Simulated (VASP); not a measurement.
A run of VASP 6.6.1 is set up as follows.

File POSCAR:

```
B16N15
1.0
   -3.6241103800      3.6241103800     -3.6241103800
    3.6241103800      3.6241103800      3.6241103800
    3.6241103800     -3.6241103800     -3.6241103800
B N
16 15
Direct
   -0.0029882200     -0.0004730000     -0.0182731000
    0.0019817600      0.2537973100      0.7503340000
   -0.0057484400      0.4973916600      0.4990257300
   -0.0007664000      0.7337691100      0.2496880900
    0.2489464500     -0.0004575100      0.7416426300
    0.2649834900      0.2652621300      0.5154761500
    0.2485257200      0.4974219100      0.2447450500
    0.2455880600      0.7452275900     -0.0018021900
    0.4911093900     -0.0004838200      0.4994070800
    0.4998803200      0.2538008500      0.2524923000
    0.4963725000      0.5016387700      0.0011325800
    0.5050794500      0.7573156200      0.7555927000
    0.7312744200     -0.0004893000      0.2475243600
    0.7472942300      0.2417307700     -0.0021979900
    0.7506424600      0.5016213600      0.7468602100
    0.7476944400      0.7452547900      0.4960748300
    0.4940821900      0.2467774700      0.4967607400
   -0.0027704400      0.2473544800      0.0004731500
   -0.0018793200      0.4995043400      0.7485988100
   -0.0009841900      0.7522679300      0.4973180000
    0.2466328200     -0.0004828100      0.0017719700
    0.2462887000      0.2467976200      0.7445857000
    0.2449475200      0.4948762600      0.4954568500
    0.2468105900      0.7522377600      0.2494688300
    0.4981024500     -0.0004692300      0.7486177100
    0.4981174500      0.4995363100      0.2486100900
    0.5021466300      0.7516985000     -0.0000921600
    0.7512572200     -0.0004721200      0.4971028200
    0.7499738900      0.2473360400      0.2477346300
    0.7495992200      0.5041514000      0.0000855200
    0.7493967000      0.7516953800      0.7526408300
```

Contents of INCAR.step1:

```
  PREC = Accurate
  ENCUT = 580
  EDIFF = 1E-5
  ISMEAR = -1
  SIGMA = 0.01
  LREAL = Auto
  LASPH = True
  NELM = 200
  ALGO = Normal
  ISIF = 2
  LWAVE = True
  LCHARG = False
  ISPIN = 2
  MAGMOM = 0.01 0.01 0.01 0.01 0.02 0.01 0.01 0.01 0.02 0.01 0.01 0.02 0.01 0.02 0.01 0.01 0 0 -0.01 0 0.03 0 0.03 0 -0.01 -0.01 0 0.03 0 0.03 0
  LORBIT = 11
  NUPDOWN = 1.0
  GGA = PE
  NBANDS = 86
  GGA_COMPAT = False
```

File INCAR.step2:

```
  PREC = Accurate
  ENCUT = 580
  EDIFF = 1E-6
  ISMEAR = -1
  SIGMA = 0.01
  LREAL = Auto
  LASPH = True
  NELM = 200
  ALGO = Normal
  ISIF = 2
  LWAVE = False
  LCHARG = False
  ISPIN = 2
  MAGMOM = 0.01 0.01 0.01 0.01 0.02 0.01 0.01 0.01 0.02 0.01 0.01 0.02 0.01 0.02 0.01 0.01 0 0 -0.01 0 0.03 0 0.03 0 -0.01 -0.01 0 0.03 0 0.03 0
  LORBIT = 11
  NUPDOWN = 1.0
  METAGGA = R2SCAN
  LHFCALC = True
  AEXX = 0.1
  LMIXTAU = True
  PRECFOCK = Fast
  ISTART = 1
  NBANDS = 86
  GGA_COMPAT = False
```

The input KPOINTS:

```
regular mesh
0
Gamma
  1 1 1
```

Potentials or basis: VASP PAW PBE potentials, release 64 (B, N).

Command:

```bash
$ cat potpaw_PBE.64/B/POTCAR potpaw_PBE.64/N/POTCAR > POTCAR
$ cp INCAR.step1 INCAR
$ mpirun -np 1 vasp_gam > vasp.out
$ cp INCAR.step2 INCAR
$ mpirun -np 1 vasp_gam > vasp.out
```

What does it give for the pressure?

-5.8 GPa.

Estimate the largest force.

0.052 eV/Å.

Stress tensor (GPa, compression positive):
```
-4.96  0.00  0.00
 0.00 -4.96  0.00
 0.00  0.00 -7.51
```

Caveat: the k points lie up to 1.23 Å⁻¹ apart, too coarse for converged energies, forces and pressures; the PAW data sets were made with another functional, which shifts forces and pressure a little; the total moment is fixed, so each spin has its own Fermi level and the state may be an excited one.

Time and hardware: the r2SCANh single point behind this (31 atoms in its input) needed 14 min (wall time) on one MPI rank of virtual AMD Turin. The host was shared, so the time is rough.
